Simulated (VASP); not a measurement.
# BeH2 (R-3m) in VASP: notebook

Runs on BeH2. Level: PBE. Tasks: single point, relaxation of cell and atoms.

Everything below comes from runs of VASP 6.6.1. Logs are shortened: lines on timing, memory, paths and dates and some standing lists are left out, and cuts for length are marked.

## (1) The cell of the first run

The structure is trigonal, space group R-3m (No. 166). The conventional cell has a = 10.324 Å, b = 10.324 Å, c = 6.648 Å, α = 90.00°, β = 90.00°, γ = 120.00°. Within 1.9 Å of Be (site symmetry 2) lie 4 H at 1.41 to 1.43 Å. H (site symmetry 2) has 2 Be at 1.43 Å within 1.9 Å. H (site symmetry m) has 2 Be at 1.41 Å within 1.9 Å.

## (2) Single point, PBE

Input file INCAR:

```
ALGO     = Normal         # electronic algorithm
EDIFF    = 1E-7           # SCF threshold, eV
ENCUT    = 520            # plane-wave cutoff, eV
GGA      = PE             # functional
ISIF     = 2              # what is computed and relaxed
ISMEAR   = 0              # smearing method
LASPH    = True           # aspherical terms in the spheres
LCHARG   = True           # write CHGCAR
LELF     = True           # ELF
LREAL    = Auto         
LVHAR    = True         
LWAVE    = False          # write WAVECAR
NBANDS   = 27             # bands
NELM     = 100            # most SCF steps
PREC     = Accurate       # precision mode
SIGMA    = 0.02           # smearing width, eV
```

Input file KPOINTS:

```
k-points
0
Gamma
  6 6 6
```

Input file POSCAR:

```
BeH2
1.0
    5.1621777566      2.9803847174      2.2158981980
   -5.1621777566      2.9803847174      2.2158981980
    0.0000000000     -5.9607694347      2.2158981980
Be H
6 12
Direct
    0.2342779095      0.5000000000      0.7657220905
    0.5000000000      0.7657220905      0.2342779095
    0.2342779095      0.7657220905      0.5000000000
    0.7657220905      0.5000000000      0.2342779095
    0.5000000000      0.2342779095      0.7657220905
    0.7657220905      0.2342779095      0.5000000000
    0.3013514433      0.6986485567      0.0000000000
    0.2345242483      0.5867724002      0.5867724002
    0.4132275998      0.4132275998      0.7654757517
    0.0000000000      0.3013514433      0.6986485567
    0.4132275998      0.7654757517      0.4132275998
    0.5867724002      0.5867724002      0.2345242483
    0.6986485567      0.0000000000      0.3013514433
    0.0000000000      0.6986485567      0.3013514433
    0.3013514433      0.0000000000      0.6986485567
    0.6986485567      0.3013514433      0.0000000000
    0.7654757517      0.4132275998      0.4132275998
    0.5867724002      0.2345242483      0.5867724002
```

Potentials or basis: VASP PAW PBE potentials, release 64 (Be, H).

The run is started by

```sh
> cat potpaw_PBE.64/Be/POTCAR potpaw_PBE.64/H/POTCAR > POTCAR
> mpirun -np 1 vasp_std > vasp.out
```

OUTCAR:

```text
EDIFF = 1E-7
   ENCUT = 520
   GGA = PE
   ISIF = 2
   ISMEAR = 0
   LASPH = True
   LREAL = Auto
   NELM = 100
   PREC = Accurate

 ion  position               nearest neighbor table
   1  0.234  0.500  0.766-   8 1.41   9 1.41   7 1.43  10 1.43
   2  0.500  0.766  0.234-  11 1.41  12 1.41   7 1.43  13 1.43
   3  0.234  0.766  0.500-   8 1.41  11 1.41  14 1.43  15 1.43
   4  0.766  0.500  0.234-  17 1.41  12 1.41  16 1.43  14 1.43
   5  0.500  0.234  0.766-  18 1.41   9 1.41  16 1.43  15 1.43
   6  0.766  0.234  0.500-  17 1.41  18 1.41  10 1.43  13 1.43
   7  0.301  0.699  0.000-   1 1.43   2 1.43
   8  0.235  0.587  0.587-   1 1.41   3 1.41
   9  0.413  0.413  0.765-   1 1.41   5 1.41
  10  0.000  0.301  0.699-   6 1.43   1 1.43
  11  0.413  0.765  0.413-   2 1.41   3 1.41
  12  0.587  0.587  0.235-   2 1.41   4 1.41
  13  0.699  0.000  0.301-   6 1.43   2 1.43
  14  0.000  0.699  0.301-   3 1.43   4 1.43
  15  0.301  0.000  0.699-   3 1.43   5 1.43
  16  0.699  0.301  0.000-   4 1.43   5 1.43
  17  0.765  0.413  0.413-   4 1.41   6 1.41
  18  0.587  0.235  0.587-   5 1.41   6 1.41

  LATTYP: Found a trigonal (rhomboedric) cell.
 ALAT       =     6.3593220612
 COS(alpha) =    -0.3178751413

  Lattice vectors:

 A1 = (   5.1621777566,   2.9803847174,   2.2158981980)
 A2 = (  -5.1621777566,   2.9803847174,   2.2158981980)
 A3 = (   0.0000000000,  -5.9607694347,   2.2158981980)

Analysis of symmetry for initial positions (statically):
=====================================================================
 Subroutine PRICEL returns:
 Original cell was already a primitive cell.

 Routine SETGRP: Setting up the symmetry group for a
 trigonal (rhombohedral) supercell.

 Subroutine GETGRP returns: Found 12 space group operations
 (whereof 12 operations were pure point group operations)
 out of a pool of 12 trial point group operations.

The static configuration has the point symmetry D_3d.

Analysis of symmetry for dynamics (positions and initial velocities):
=====================================================================
 Subroutine PRICEL returns:
 Original cell was already a primitive cell.

 Routine SETGRP: Setting up the symmetry group for a
 trigonal (rhombohedral) supercell.

 Subroutine GETGRP returns: Found 12 space group operations
 (whereof 12 operations were pure point group operations)
 out of a pool of 12 trial point group operations.

The dynamic configuration has the point symmetry D_3d.

 Subroutine INISYM returns: Found 12 space group operations
 (whereof 12 operations are pure point group operations),
 and found     1 'primitive' translations

----------------------------------------------------------------------------------------

                                     Primitive cell

  volume of cell :     204.5532

  direct lattice vectors                    reciprocal lattice vectors
     5.162177757  2.980384717  2.215898198     0.096858346  0.055921192  0.150428090
    -5.162177757  2.980384717  2.215898198    -0.096858346  0.055921192  0.150428090
     0.000000000 -5.960769435  2.215898198     0.000000000 -0.111842384  0.150428090

  length of vectors
     6.359322061  6.359322061  6.359322061     0.187449538  0.187449538  0.187449538

  position of ions in fractional coordinates (direct lattice)
     0.234277910  0.500000000  0.765722090
     0.500000000  0.765722090  0.234277910
     0.234277910  0.765722090  0.500000000
     0.765722090  0.500000000  0.234277910
     0.500000000  0.234277910  0.765722090
     0.765722090  0.234277910  0.500000000
[... 10 lines left out ...]
     0.765475752  0.413227600  0.413227600
     0.586772400  0.234524248  0.586772400

  ion indices of the primitive-cell ions
   primitive index   ion index
                 1           1
                 2           2
                 3           3
                 4           4
                 5           5
                 6           6
[... 10 lines left out ...]
                17          17
                18          18

----------------------------------------------------------------------------------------

 KPOINTS: k-points

Automatic generation of k-mesh.
 Grid dimensions read from file:
 generate k-points for:    6    6    6

 Generating k-lattice:

  Cartesian coordinates                     Fractional coordinates (reciprocal lattice)
     0.016143058  0.009320199  0.025071348     0.166666667 -0.000000000 -0.000000000
    -0.016143058  0.009320199  0.025071348    -0.000000000  0.166666667 -0.000000000
     0.000000000 -0.018640397  0.025071348     0.000000000  0.000000000  0.166666667

  Length of vectors
     0.031241590  0.031241590  0.031241590

  Shift w.r.t. Gamma in fractional coordinates (k-lattice)
     0.000000000  0.000000000  0.000000000

 Subroutine IBZKPT returns following result:
 ===========================================

 Found     32 irreducible k-points:

 Following reciprocal coordinates:
            Coordinates               Weight
  0.000000  0.000000  0.000000      1.000000
  0.166667  0.000000 -0.000000      6.000000
  0.333333  0.000000 -0.000000      6.000000
  0.500000 -0.000000  0.000000      3.000000
  0.166667  0.166667 -0.000000      6.000000
  0.333333  0.166667  0.000000     12.000000
[... 16 lines left out ...]
  0.500000  0.500000  0.166667      6.000000
 -0.333333  0.500000  0.166667     12.000000
 [... further k-points ...]
   k-points           NKPTS =     32   k-points in BZ     NKDIM =     32   number of bands    NBANDS=     27
   number of dos      NEDOS =    301   number of ions     NIONS =     18
   total plane-waves  NPLWV = 110592
   dimension x,y,z NGX =    48 NGY =   48 NGZ =   48
   dimension x,y,z NGXF=    96 NGYF=   96 NGZF=   96
   ions per type =               6  12
   NGX,Y,Z   is equivalent  to a cutoff of  12.55, 12.55, 12.55 a.u.
   NGXF,Y,Z  is equivalent  to a cutoff of  25.10, 25.10, 25.10 a.u.
 SYSTEM =  unknown system
   PREC   = accura    normal or accurate (medium, high low for compatibility)
   ISTART =      0    job   : 0-new  1-cont  2-samecut
   ICHARG =      2    charge: 1-file 2-atom 10-const
   ISPIN  =      1    spin polarized calculation?
   LNONCOLLINEAR =      F non collinear calculations
   LSORBIT =      F    spin-orbit coupling
   LASPH  =      T    aspherical Exc in radial PAW
   ENCUT  =  520.0 eV  38.22 Ry    6.18 a.u.  11.82 11.82 11.82*2*pi/ulx,y,z
   NELM   =    100;   NELMIN=  2; NELMDL= -5     # of ELM steps
   EDIFF  = 0.1E-06   stopping-criterion for ELM
   LREAL  =      T    real-space projection
   EDIFFG = 0.1E-05   stopping-criterion for IOM
   NSW    =      0    number of steps for IOM
   IBRION =     -1    ionic relax: 0-MD 1-quasi-New 2-CG
   NFREE  =      0    steps in history (QN), initial steepest desc. (CG)
   ISIF   =      2    stress and relaxation
   ISYM   =      2    0-nonsym 1-usesym 2-fastsym
   POTIM  = 0.5000    time-step for ionic-motion
   TEBEG  =    0.0;   TEEND  =   0.0 temperature during run
   PSTRESS=    0.0 pullay stress
   NELECT =      24.0000    total number of electrons
   NUPDOWN=      -1.0000    fix difference up-down
   EMIN   =  10.00;   EMAX   =-10.00  energy-range for DOS
   EFERMI =   0.00;   METHOD = LEGACY
   ISMEAR =     0;   SIGMA  =   0.02  broadening in eV -4-tet -1-fermi 0-gaus
   EFERMI_NEDOS =   21; number of points for ismear=-14 and -15
   IALGO  =     38    algorithm
   IMIX   =      4    mixing-type and parameters
     AMIX     =   0.40;   BMIX     =  1.00
     AMIX_MAG =   1.60;   BMIX_MAG =  1.00
  volume/ion in A,a.u.               =      11.36        76.69
  Fermi-wavevector in a.u.,A,eV,Ry     =   0.801450  1.514521  8.739324  0.642322
  Thomas-Fermi vector in A             =   1.908939
   LORBIT       =      0    0 simple, 1 ext, 2 COOP (PROOUT), +10 PAW based schemes
   GGA     = PE    functional components
   LHFCALC =     F    Hartree Fock is set to
   AEXX    =    0.0000 exact exchange contribution
   IVDW    =     0    specifies the selected vdW correction
   LEPSILON=     F    determine dielectric tensor
   LRPA    =     F    only Hartree local field effects (RPA)
 non-spin polarized calculation
 Gauss-broadening in eV      SIGMA  =   0.02
  energy-cutoff  :      520.00
  volume of cell :      204.55
 maximum number of plane-waves:      5537
   NGX = 23   NGY = 23   NGZ = 23

 number of electron      23.9999996 magnetization

 Free energy of the ion-electron system (eV)
  ---------------------------------------------------
  ext. energy  EPLUGINS =         0.00000000
  ---------------------------------------------------
  free energy    TOTEN  =       -63.58840637 eV

  energy without entropy =      -63.58840637  energy(sigma->0) =      -63.58840637

 E-fermi :  -3.3307     XC(G=0):  -6.3495

 val. band max:       -3.4228401867   @ k =   0.0000   0.0000   0.0000
 cond. band min:       1.7940692903   @ k =  -0.3333  -0.3333   0.1667
 fundamental gap:      5.2169094769
 Fermi energy:        -3.3306623762

 k-point     1 :       0.0000    0.0000    0.0000
  band No.  band energies     occupation
      1      -9.4871      2.00000
      2      -6.9194      2.00000
      3      -6.7607      2.00000
      4      -6.7607      2.00000
      5      -6.4257      2.00000
      6      -6.4257      2.00000
[... 16 lines left out ...]
     23       5.9648      0.00000
     24       6.1694      0.00000

 k-point     2 :       0.1667    0.0000   -0.0000
  band No.  band energies     occupation
      1      -9.3971      2.00000
      2      -7.3534      2.00000
      3      -7.0395      2.00000
      4      -6.8596      2.00000
      5      -6.1974      2.00000
      6      -5.8672      2.00000
[... 16 lines left out ...]
     23       6.1333      0.00000
     24       6.2839      0.00000
[... 565 lines left out ...]
     23       5.5488      0.00000
     24       5.7821      0.00000

 k-point    24 :      -0.3333    0.5000    0.1667
  band No.  band energies     occupation
      1      -8.7620      2.00000
      2      -8.3667      2.00000
      3      -7.4904      2.00000
      4      -6.7989      2.00000
      5      -6.5761      2.00000
      6      -5.3184      2.00000
[... 16 lines left out ...]
     23       5.5213      0.00000
     24       5.9276      0.00000

 [... further k-points ...]

 [bands above 24 left out]

------------------------ aborting loop because EDIFF is reached ----------------------------------------

  FORCE on cell =-STRESS in cart. coord.  units (eV):
  Direction    XX          YY          ZZ          XY          YZ          ZX
  --------------------------------------------------------------------------------------
  -------------------------------------------------------------------------------------
  Total       -0.0035664     -0.0035664     -0.0458116      0.0000000     -0.0000000      0.0000000
  in kB       -0.0279342     -0.0279342     -0.3588229      0.0000000     -0.0000000      0.0000000
  external PRESSURE =      -0.1382304 kB  Pullay stress =       0.0000000 kB

 VOLUME and BASIS-vectors are now :
 -----------------------------------------------------------------------------
  energy-cutoff  :      520.00
  volume of cell :      204.55
      direct lattice vectors                 reciprocal lattice vectors
     5.162177757  2.980384717  2.215898198     0.096858346  0.055921192  0.150428090
    -5.162177757  2.980384717  2.215898198    -0.096858346  0.055921192  0.150428090
     0.000000000 -5.960769435  2.215898198     0.000000000 -0.111842384  0.150428090

 POSITION                                       TOTAL-FORCE (eV/Angst)
 -----------------------------------------------------------------------------------
     -1.37170     -2.37586      3.32385        -0.001211     -0.002098      0.000000
     -1.37170      2.37586      3.32385        -0.001211      0.002098      0.000000
     -2.74341      0.00000      3.32385        -0.002423      0.000000      0.000000
      1.37170      2.37586      3.32385         0.001211      0.002098      0.000000
      1.37170     -2.37586      3.32385         0.001211     -0.002098      0.000000
      2.74341      0.00000      3.32385         0.002423     -0.000000      0.000000
[... 10 lines left out ...]
      1.81837      1.04984      3.52756        -0.005069     -0.002927     -0.005331
      1.81837     -1.04984      3.12014        -0.005069      0.002927      0.005331
 -----------------------------------------------------------------------------------
    total drift:                                0.000000      0.000000     -0.000000

  FREE ENERGIE OF THE ION-ELECTRON SYSTEM (eV)
  ---------------------------------------------------
  free  energy   TOTEN  =       -63.5884063739 eV

  energy  without entropy=      -63.5884063739  energy(sigma->0) =      -63.58840637
```

It took 6.4 min on 1 thread of Intel Xeon Platinum 8259CL at 2.50GHz (Skylake/Cascade Lake), shared host; peak memory 0.38 GiB.

What came out:

```
Free energy            : -63.5884 eV
Pressure               : 0.0 GPa
Largest force          : 0.008 eV/Å
Band gap on the k mesh : 5.22 eV, indirect (least direct gap 5.44 eV)
```

Forces on the atoms (eV/Å):
```
Be  -0.001 -0.002  0.000
Be  -0.001  0.002  0.000
Be  -0.002  0.000  0.000
Be   0.001  0.002  0.000
Be   0.001 -0.002  0.000
Be   0.002  0.000  0.000
H   -0.005  0.000  0.000
H    0.005  0.003  0.005
H    0.000  0.006 -0.005
H    0.003 -0.005  0.000
H    0.005 -0.003 -0.005
H    0.000 -0.006  0.005
H    0.003  0.005  0.000
H   -0.003  0.005  0.000
H   -0.003 -0.005  0.000
H    0.005  0.000  0.000
H   -0.005 -0.003 -0.005
H   -0.005  0.003  0.005
```

[end of part 1 of 2]
